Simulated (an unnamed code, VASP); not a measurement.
## LaH2: VASP beside the unnamed code

```
La H
1.0
     3.63342    0.00000    0.00000
    -1.81671    3.14664    0.00000
     0.00000    0.00000   18.22390
La H
1 2
Direct
  0.00000 0.00000 0.50000
  0.33333 0.66667 0.56101
  0.33333 0.66667 0.43899
```

Alike in both runs: task electric field gradients; functional PBEsol; k mesh 12 × 12 × 1; occupations fermi-dirac, width 0.02 eV; no spin polarisation.

|  | VASP | unnamed code |
| --- | --- | --- |
| version | VASP 6.6.1 | unnamed code |
| potentials or method | VASP PAW PBE potentials, release 64 (La, H) | PAW with the unnamed code's default frozen-core files, scalar-relativistic |
| plane-wave cutoff (eV) | 400 | 420 |
| valence electrons in the cell | 13 | 13 |

VASP gave:

| Quantity | Value |
| --- | --- |
| size of Vzz on the site where it differs most (V/Å²) | 50.6 |

Task: Estimate the unnamed code's values.

Result: Size of Vzz on the site where it differs most (V/Å²): 64.4.

VASP's potentials were made for PBE, not for PBEsol. The unnamed code's warnings: xc potential rough in thin density.

Spin-orbit coupling is off throughout.

Cost of the runs:

- unnamed code: 7 s of wall time on 2 threads of an Arm Neoverse V1, started by `dft run input.yaml --threads 2 --pin off --max-ram 4096MiB --backend cpu --events-out ev --progress --plain --runs-dir out`.

Each time is that of a single run on a host shared with other jobs, which can slow it. A time includes anything else that the run computed. The unnamed code was a development build.
